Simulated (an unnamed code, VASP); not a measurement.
## Two plane-wave programs on HfB2

```
Hf B
1.0
     3.12267    0.00000    0.00000
    -1.56134    2.70432    0.00000
     0.00000    0.00000    3.45416
Hf B
1 2
Direct
  0.00000 0.00000 0.00000
  0.33333 0.66667 0.50000
  0.66667 0.33333 0.50000
```

Alike in both runs: functional PBE; dispersion D3(BJ); k mesh 18 × 18 × 14; occupations gaussian, width 0.1 eV; no spin polarisation.

The unnamed code relaxed the structure, and its values are those at the end. VASP's run is a single point on that final structure, the one shown.

```csv
,VASP,unnamed code
version,VASP 6.6.1,unnamed code
potentials or method,"VASP PAW PBE potentials, release 64 (Hf_pv, B)","scalar-relativistic, plane waves, PAW"
plane-wave cutoff (eV),520,420
valence electrons in the cell,16,32
```

```tsv
	VASP	unnamed code	unnamed code less VASP
gap on the k mesh at the Fermi level (eV)	none	none	-
pressure (GPa)	-0.3	0.0	+0.31
```

A gap of «none» marks a metal or a gap that the smearing closes. VASP's potentials hold 16 valence electrons a cell and the unnamed code's 32, so a difference there can come from the potentials and not from the codes. The unnamed code's warnings: structure snapped to symmetry.

Spin-orbit coupling is off throughout.

Time and hardware:

|  | unnamed code | VASP |
| --- | --- | --- |
| wall time | 79 s | not given |
| run on | 1 thread | 1 core |
| processor | Arm Neoverse N1 | Intel Xeon 6975P-C (Granite Rapids) |
| launch command | `dft run input.yaml --threads 1 --pin off --max-ram 2048MiB --backend cpu --events-out ev --progress --plain --runs-dir out` | `mpirun -np 1 vasp_std > vasp.out` |

Each time is that of a single run on a host shared with other jobs, which can slow it. The unnamed code's time covers its whole relaxation, of 5 steps. The unnamed code was a development build. These times show the scale of the cost.
